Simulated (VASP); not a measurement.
A run of VASP 6.6.1:

The input POSCAR:

```
S
1.0
    0.0000000000      7.1892608426     12.4218744980
    5.6816409904      0.0000000000     12.4218744980
    5.6816409904      7.1892608426      0.0000000000
S
32
Direct
    0.0826281393      0.2614201607      0.2777146599
    0.3782370401      0.2777146599      0.2614201607
    0.2777146599      0.3782370401      0.0826281393
    0.2614201607      0.0826281393      0.3782370401
    0.1673718607      0.9885798393      0.9722853401
    0.8717629599      0.9722853401      0.9885798393
    0.9722853401      0.8717629599      0.1673718607
    0.9885798393      0.1673718607      0.8717629599
    0.3153609804      0.4443877537      0.3708354330
    0.8694158329      0.3708354330      0.4443877537
    0.3708354330      0.8694158329      0.3153609804
    0.4443877537      0.3153609804      0.8694158329
    0.9346390196      0.8056122463      0.8791645670
    0.3805841671      0.8791645670      0.8056122463
    0.8791645670      0.3805841671      0.9346390196
    0.8056122463      0.9346390196      0.3805841671
    0.4986253262      0.4065500324      0.2767087957
    0.8181158458      0.2767087957      0.4065500324
    0.2767087957      0.8181158458      0.4986253262
    0.4065500324      0.4986253262      0.8181158458
    0.7513746738      0.8434499676      0.9732912043
    0.4318841542      0.9732912043      0.8434499676
    0.9732912043      0.4318841542      0.7513746738
    0.8434499676      0.7513746738      0.4318841542
    0.4472203604      0.5621275580      0.1060577389
    0.8845943427      0.1060577389      0.5621275580
    0.1060577389      0.8845943427      0.4472203604
    0.5621275580      0.4472203604      0.8845943427
    0.8027796396      0.6878724420      0.1439422611
    0.3654056573      0.1439422611      0.6878724420
    0.1439422611      0.3654056573      0.8027796396
    0.6878724420      0.8027796396      0.3654056573
```

The input INCAR.step1:

```
SYSTEM = S
PREC     = Accurate       ! precision mode
ENCUT    = 520            ! plane-wave cutoff, eV
ISMEAR   = 0              ! smearing method
SIGMA    = 0.05           ! smearing width, eV
LREAL    = Auto         
LASPH    = .True.         ! aspherical terms in the spheres
NELM     = 60             ! most SCF steps
NBANDS   = 118            ! bands
GGA      = PE             ! functional
ALGO     = Normal         ! electronic algorithm
EDIFF    = 1E-4           ! SCF threshold, eV
LWAVE    = .True.         ! write WAVECAR
LCHARG   = .False.        ! write CHGCAR
LUSENCCL = .False.
```

Contents of INCAR.step2:

```
SYSTEM = S
PREC     = Accurate       ! precision mode
ENCUT    = 520            ! plane-wave cutoff, eV
EDIFF    = 1E-6           ! SCF threshold, eV
ISMEAR   = 0              ! smearing method
SIGMA    = 0.05           ! smearing width, eV
LREAL    = Auto         
LASPH    = .True.         ! aspherical terms in the spheres
NELM     = 60             ! most SCF steps
ALGO     = Normal         ! electronic algorithm
ISIF     = 2              ! what is computed and relaxed
LWAVE    = .False.        ! write WAVECAR
LCHARG   = .False.        ! write CHGCAR
METAGGA  = R2SCAN         ! meta-GGA
LMIXTAU  = .True.       
NBANDS   = 118            ! bands
ISTART   = 1            
LUSENCCL = .False.
```

File KPOINTS:

```
regular mesh
0
Gamma
  4 4 4
  0 0 0
```

Potentials or basis: VASP PAW PBE potentials, release 64 (S).

Command:

```sh
$ cat potpaw_PBE.64/S/POTCAR > POTCAR
$ cp INCAR.step1 INCAR
$ mpirun -np 1 vasp_std > vasp.out
$ cp INCAR.step2 INCAR
$ mpirun -np 1 vasp_std > vasp.out
```

Hardware: 1 × NVIDIA H100 80GB with 1 thread of Intel(R) Xeon(R) Platinum 8481C CPU @ 2.70GHz (Sapphire Rapids), with other jobs on the host.

Task: Estimate the wall time of this run.

Result: Wall time 13 min on 1 × NVIDIA H100 80GB with 1 thread of Intel(R) Xeon(R) Platinum 8481C CPU @ 2.70GHz (Sapphire Rapids), with other jobs on the host, peak memory 2.9 GiB. Counts: k points 18.
